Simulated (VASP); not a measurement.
A run of VASP 6.6.1:

Contents of INCAR:

```
PREC = Accurate ; ENCUT = 600
EDIFF = 1E-6 ; ISMEAR = 0
SIGMA = 0.1 ; LREAL = F
LASPH = T ; NELM = 120
ALGO = Normal ; ISIF = 2
LWAVE = F ; LCHARG = T
GGA = PE ; LELF = T
LVHAR = T ; NBANDS = 20
GGA_COMPAT = F
```

KPOINTS

```
regular mesh
0
Gamma
  6 6 2
```

Contents of POSCAR:

```
Mg3ZrN
1.0
    3.2346797535      0.0000000000      0.0000000000
    0.0000000000      3.2346797535      0.0000000000
    0.0000000000      0.0000000000      8.5315038374
Mg Zr N
3 1 1
Direct
    0.5000000000      0.5000000000      0.7396435324
    0.5000000000      0.5000000000      0.2603564676
    0.0000000000      0.0000000000      0.5000000000
    0.0000000000      0.0000000000      0.0000000000
    0.5000000000      0.5000000000      0.0000000000
```

Potentials or basis: VASP PAW PBE potentials, release 64 (Mg, Zr_sv, N).

Launch:

```bash
$ cat potpaw_PBE.64/Mg/POTCAR potpaw_PBE.64/Zr_sv/POTCAR potpaw_PBE.64/N/POTCAR > POTCAR
$ mpirun -np 1 vasp_std > vasp.out
```

Hardware: 1 thread of Intel Xeon 8481C (shared host).

Q: Estimate the wall time of this run.

A: It took 29 s on 1 thread of Intel Xeon 8481C, with other jobs on the host, peak memory 0.25 GiB. Counts: scf iterations 14, k points 20.
